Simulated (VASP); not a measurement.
# TiO2 (R-3m) in VASP: a series of runs, part 2 of 2

VASP 6.6.1. The steps go on from the part before.

### Step 4. Relaxation of cell and atoms, PBEsol

This run uses another cell than the first one, of 18.07 Å³/atom.

Contents of INCAR:

```
SYSTEM = TiO2
ALGO = Normal
EDIFF = 1E-7
EDIFFG = -0.01
ENCUT = 600
GGA = PS
IBRION = 2
ISIF = 3
ISMEAR = 0
LASPH = .TRUE.
LCHARG = .FALSE.
LREAL = .FALSE.
LWAVE = .FALSE.
NELM = 100
NSW = 60
PREC = Accurate
SIGMA = 0.01
```

Contents of KPOINTS:

```
k-points
0
G
  5 5 5
  0 0 0
```

Contents of POSCAR:

```
TiO2
1.0
    1.4973300000      0.8644800000      6.9815400000
   -1.4973300000      0.8644800000      6.9815400000
    0.0000000000     -1.7289700000      6.9815400000
Ti O
1 2
Direct
    0.0000000000      0.0000000000      0.0000000000
    0.6204700000      0.6204700000      0.6204700000
    0.3795300000      0.3795300000      0.3795300000
```

Potentials or basis: VASP PAW PBE potentials, release 64 (Ti_sv, O).

Run with:

```bash
cat potpaw_PBE.64/Ti_sv/POTCAR potpaw_PBE.64/O/POTCAR > POTCAR
mpirun -np 1 vasp_std > vasp.out
```

OUTCAR:

```text
SYSTEM = TiO2
   EDIFF = 1E-7
   EDIFFG = -0.01
   ENCUT = 600
   GGA = PS
   IBRION = 2
   ISIF = 3
   ISMEAR = 0
   LASPH = .TRUE.
   LREAL = .FALSE.
   NELM = 100
   NSW = 60
   PREC = Accurate

 ion  position               nearest neighbor table
   1  0.000  0.000  0.000-   2 1.98   3 1.98   2 1.98   2 1.98   3 1.98   3 1.98
   2  0.620  0.620  0.620-   1 1.98   1 1.98   1 1.98
   3  0.380  0.380  0.380-   1 1.98   1 1.98   1 1.98

  LATTYP: Found a trigonal (rhomboedric) cell.
 ALAT       =     7.1924421145
 COS(alpha) =     0.9133213184

  Lattice vectors:

 A1 = (   1.4973300000,   0.8644800000,   6.9815400000)
 A2 = (  -1.4973300000,   0.8644800000,   6.9815400000)
 A3 = (   0.0000000000,  -1.7289700000,   6.9815400000)

Analysis of symmetry for initial positions (statically):
=====================================================================
 Subroutine PRICEL returns:
 Original cell was already a primitive cell.

 Routine SETGRP: Setting up the symmetry group for a
 trigonal (rhombohedral) supercell.

 Subroutine GETGRP returns: Found 12 space group operations
 (whereof 12 operations were pure point group operations)
 out of a pool of 12 trial point group operations.

The static configuration has the point symmetry D_3d.

Analysis of symmetry for dynamics (positions and initial velocities):
[... 153 lines left out ...]
  ext. energy  EPLUGINS =         0.00000000
  ---------------------------------------------------
  free energy    TOTEN  =       -27.63055820 eV

  energy without entropy =      -27.63055820  energy(sigma->0) =      -27.63055820

------------------------ aborting loop because EDIFF is reached ----------------------------------------

  FORCE on cell =-STRESS in cart. coord.  units (eV):
  Direction    XX          YY          ZZ          XY          YZ          ZX
  --------------------------------------------------------------------------------------
  -------------------------------------------------------------------------------------
  Total       -1.5925136     -1.5925116     -0.8540175      0.0000000      0.0000004      0.0000000
  in kB      -47.0562261    -47.0561668    -25.2348509      0.0000000      0.0000120      0.0000000
  external PRESSURE =     -39.7824146 kB  Pullay stress =       0.0000000 kB
[... 819 lines left out ...]
      3     -31.6956      2.00000
      4     -31.5137      2.00000
      5     -16.3599      2.00000
      6     -15.1566      2.00000
[... 8 lines left out ...]
     15       5.0474      0.00000
     16       6.8917      0.00000

[... ionic steps 4 to 31 ...]

--------------------------------------- Ionic step       32  -------------------------------------------

 number of electron      24.0000001 magnetization

------------------------ aborting loop because EDIFF is reached ----------------------------------------
[... 69 lines left out ...]
--------------------------------------- Ionic step       34  -------------------------------------------

 number of electron      24.0000001 magnetization

 Free energy of the ion-electron system (eV)
  ---------------------------------------------------
  ext. energy  EPLUGINS =         0.00000000
  ---------------------------------------------------
  free energy    TOTEN  =       -27.66686393 eV

  energy without entropy =      -27.66686393  energy(sigma->0) =      -27.66686393

 E-fermi :   0.8971     XC(G=0):  -9.3102

 val. band max:        0.7512156685   @ k =   0.2000   0.0000  -0.0000
 cond. band min:       3.4931088016   @ k =   0.0000   0.0000   0.0000
 fundamental gap:      2.7418931331
 Fermi energy:         0.8971167983
[... 389 lines left out ...]
  FREE ENERGIE OF THE ION-ELECTRON SYSTEM (eV)
  ---------------------------------------------------
  free  energy   TOTEN  =       -27.6668639269 eV

  energy  without entropy=      -27.6668639269  energy(sigma->0) =      -27.66686393

 reached required accuracy - stopping structural energy minimisation
```

OSZICAR:

```text
N       E                     dE             d eps       ncg     rms          rms(c)
DAV:   1     0.286903778290E+03    0.28690E+03   -0.13886E+04   608   0.172E+03
DAV:   2    -0.919315862953E+01   -0.29610E+03   -0.29194E+03   776   0.442E+02
DAV:   3    -0.339682571722E+02   -0.24775E+02   -0.24610E+02   672   0.143E+02
[... 379 lines left out ...]
DAV:   3    -0.276668704713E+02    0.16777E-04   -0.76547E-05   896   0.100E-01    0.174E-02
DAV:   4    -0.276668634307E+02    0.70406E-05   -0.27739E-05   752   0.469E-02    0.491E-03
DAV:   5    -0.276668636655E+02   -0.23476E-06   -0.15827E-06   664   0.145E-02    0.384E-03
DAV:   6    -0.276668639367E+02   -0.27125E-06   -0.58217E-07   688   0.875E-03    0.121E-03
DAV:   7    -0.276668639269E+02    0.97962E-08   -0.92190E-08   360   0.273E-03
  34 F= -.27666864E+02 E0= -.27666864E+02  d E =-.269926E-02
```

CONTCAR:

```text
TiO2
   1.00000000000000
     1.4805988909358954    0.8548209987924793    5.5813168287294683
    -1.4805988909358976    0.8548209987924802    5.5813168287294683
    -0.0000000000000018   -1.7096499262864273    5.5813165874449675
  Ti              O
     1     2
Direct
     0.0000000000000000    0.0000000000000000    0.0000000000000000
     0.6092808855657446    0.6092808855657446    0.6092808856361280
     0.3907191144342557    0.3907191144342557    0.3907191143638714

  0.00000000E+00  0.00000000E+00  0.00000000E+00
  0.00000000E+00  0.00000000E+00  0.00000000E+00
  0.00000000E+00  0.00000000E+00  0.00000000E+00
```

Run time: 28 min. Hardware: 1 thread of AMD EPYC 9R45 (Zen 5), shared host; peak memory 0.53 GiB.

Results:

- Free energy: -27.6669 eV
- Relaxed volume: 14.13 Å³/atom
- Relaxed cell: a = 5.837 Å, b = 5.837 Å, c = 5.837 Å, α = 29.39°, β = 29.39°, γ = 29.39°
- Space group after relaxing (to 0.1 Å): R-3m (No. 166)
- Energy gained by relaxing: 12.1 meV/atom
- Ionic steps: 34
- Pressure after relaxing: 0.0 GPa
- Largest force after relaxing: 0.006 eV/Å
- Band gap on the k mesh: 2.74 eV (least direct gap 2.91 eV)

Forces in eV/Å, atoms in the order of the input:
```
Ti   0.000  0.000  0.000
O    0.000  0.000 -0.006
O    0.000  0.000  0.006
```

Step by step:
```tsv
step	energy change (eV)	largest force (eV/Å)	pressure (GPa)	volume (Å³)
1	0.0000	0.3984	-3.98	54.22
2	0.0426	0.9793	7.67	50.77
3	-0.0206	0.0682	-0.15	52.93
4	-0.0206	0.0778	-0.06	52.90
5	-0.0211	0.0323	-0.03	52.82
6	-0.0211	0.0141	-0.02	52.78
7	-0.0212	0.0056	-0.09	52.76
8	-0.0213	0.0185	-0.30	52.69
9	-0.0213	0.0657	-0.72	52.54
10	-0.0214	0.0408	-0.50	52.62
11	-0.0214	0.0404	-0.51	52.61
12	-0.0214	0.0405	-0.51	52.59
13	-0.0215	0.0400	-0.50	52.56
14	-0.0216	0.0389	-0.51	52.49
15	-0.0218	0.0366	-0.51	52.34
16	-0.0223	0.0312	-0.53	52.06
17	-0.0234	0.0180	-0.54	51.49
18	-0.0253	0.0171	-0.51	50.34
19	-0.0282	0.1281	-0.23	48.04
20	-0.0197	0.5181	1.43	43.40
21	-0.0197	0.5161	1.41	43.35
22	-0.0200	0.5105	1.36	43.21
23	-0.0204	0.5001	1.27	42.93
24	-0.0208	0.4837	1.10	42.36
25	-0.0201	0.4644	0.87	41.23
26	-0.0209	0.4500	0.81	41.26
27	-0.0230	0.4080	0.60	41.37
28	-0.0266	0.3237	0.18	41.59
29	-0.0316	0.1563	-0.62	42.03
30	-0.0326	0.1736	-2.13	42.90
31	-0.0336	0.0339	-1.50	42.53
32	-0.0351	0.0204	-0.99	42.48
33	-0.0363	0.0032	-0.11	42.39
34	-0.0363	0.0059	-0.02	42.38
```

Final structure:
```
CELL_PARAMETERS angstrom
1.48060 0.85482 5.58132
-1.48060 0.85482 5.58132
0.00000 -1.70965 5.58132
ATOMIC_POSITIONS crystal
Ti 0.00000 0.00000 0.00000
O 0.60928 0.60928 0.60928
O 0.39072 0.39072 0.39072
```

Caveat: the k points lie up to 0.50 Å⁻¹ apart in the final cell; the volume moved by over 15 % at a fixed basis, so the end points are rough; the PAW data sets were made with another functional, which shifts forces and pressure a little. A k mesh can miss the band edges.

### Step 5. Overview

```csv
task,cell,cutoff (eV),gap on the mesh (eV),pressure (GPa),largest force (eV/Å)
single point,"a = 5.145 Å, angles 33.3°, 3 atoms, atomic positions A",520,2.56,2.7,0.06
single point,"a = 6.115 Å, angles 28.0°, 3 atoms, atomic positions B",520,2.79,0.6,0.06
relaxation of cell and atoms,"relaxed from a = 7.192 Å, angles 24.0°, 3 atoms, atomic positions C",600,2.74,0.0,0.01
```

Alike in all rows: level PBEsol; potentials or basis VASP PAW PBE potentials, release 64 (Ti_sv, O); no spin polarisation; k mesh 5 × 5 × 5; smearing gaussian 0.01 eV.

Caveats: all runs use coarse meshes; the PAW data sets were made with another functional, which shifts forces and pressure a little; the volume moved by over 15 % at a fixed basis, so the end points are rough (at least some runs).

Total energies depend on the potentials used, so only differences within one code and one set of settings carry meaning.
